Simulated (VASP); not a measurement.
Set up this calculation in VASP 6.6.1, as the native input.

* Task: single point
* Functional: r2SCAN
* Potentials or basis: VASP PAW PBE potentials, release 64 (Ga_d, N_h)
* Cutoff: 1460 eV
* k mesh: 10 × 10 × 10
* Occupations: gaussian, width 0.01 eV
* Spin: no spin polarisation
* Dipole correction: no
* Further INCAR settings: ALGO = Normal; EDIFF = 1e-06; NBANDS = 16

The system is GaN.

```xyz
2
Lattice="0.0592 2.1010 2.1010 2.1010 0.0592 2.1010 2.1010 2.1010 0.0592" Properties=species:S:1:pos:R:3 pbc="T T T"
Ga    0.0000    0.0000    0.0000
N     2.1306    2.1306    2.1306
```

This cell differs from its parent crystal: epitaxial 111 strain -3.2%.

The input as run:

POSCAR

```
GaN
1.0
    0.0591571486      2.1010433011      2.1010433011
    2.1010433011      0.0591571486      2.1010433011
    2.1010433011      2.1010433011      0.0591571486
Ga N
1 1
Direct
    0.0000000000      0.0000000000      0.0000000000
    0.5000000000      0.5000000000      0.5000000000
```

INCAR.step1

```
SYSTEM = GaN
ALGO     = Normal         ! electronic algorithm
EDIFF    = 1E-5           ! SCF threshold, eV
ENCUT    = 1460           ! plane-wave cutoff, eV
GGA      = PE             ! functional
GGA_COMPAT= .FALSE.      
ISMEAR   = 0              ! smearing method
LASPH    = .TRUE.         ! aspherical terms in the spheres
LCHARG   = .FALSE.        ! write CHGCAR
LREAL    = .FALSE.        ! projectors in reciprocal space
LWAVE    = .TRUE.         ! write WAVECAR
NBANDS   = 16             ! bands
NELM     = 120            ! most SCF steps
PREC     = Accurate       ! precision mode
SIGMA    = 0.01           ! smearing width, eV
```

INCAR.step2

```
SYSTEM = GaN
ALGO     = Normal         ! electronic algorithm
EDIFF    = 1E-6           ! SCF threshold, eV
ENCUT    = 1460           ! plane-wave cutoff, eV
GGA_COMPAT= .FALSE.      
ISIF     = 2              ! what is computed and relaxed
ISMEAR   = 0              ! smearing method
ISTART   = 1            
LASPH    = .TRUE.         ! aspherical terms in the spheres
LCHARG   = .TRUE.         ! write CHGCAR
LELF     = .TRUE.         ! ELF
LMIXTAU  = .TRUE.       
LREAL    = .FALSE.        ! projectors in reciprocal space
LVHAR    = .TRUE.       
LWAVE    = .FALSE.        ! write WAVECAR
METAGGA  = R2SCAN         ! meta-GGA
NBANDS   = 16             ! bands
NELM     = 120            ! most SCF steps
PREC     = Accurate       ! precision mode
SIGMA    = 0.01           ! smearing width, eV
```

KPOINTS

```
k-points
0
G
  10 10 10
  0 0 0
```

Potentials or basis: VASP PAW PBE potentials, release 64 (Ga_d, N_h).

Command:

```sh
$ cat potpaw_PBE.64/Ga_d/POTCAR potpaw_PBE.64/N_h/POTCAR > POTCAR
$ cp INCAR.step1 INCAR
$ mpirun -np 1 vasp_std > vasp.out
$ cp INCAR.step2 INCAR
$ mpirun -np 1 vasp_std > vasp.out
```

It gave:

| Quantity | Value |
| --- | --- |
| Pressure | 16.4 GPa |
| Band gap on the k mesh | 1.37 eV (least direct gap 3.87 eV) |

Caveat: the cell differs from its parent crystal (epitaxial 111 strain -3.2%); the cell stands under pressure; the structure was generated, so it needn't be the stable form of GaN; the PAW data sets were made with another functional, which shifts forces and pressure a little.

It took 7.5 min on 1 thread of Intel(R) Xeon(R) Platinum 8488C (Sapphire Rapids), with other jobs on the host, peak memory 0.38 GiB.
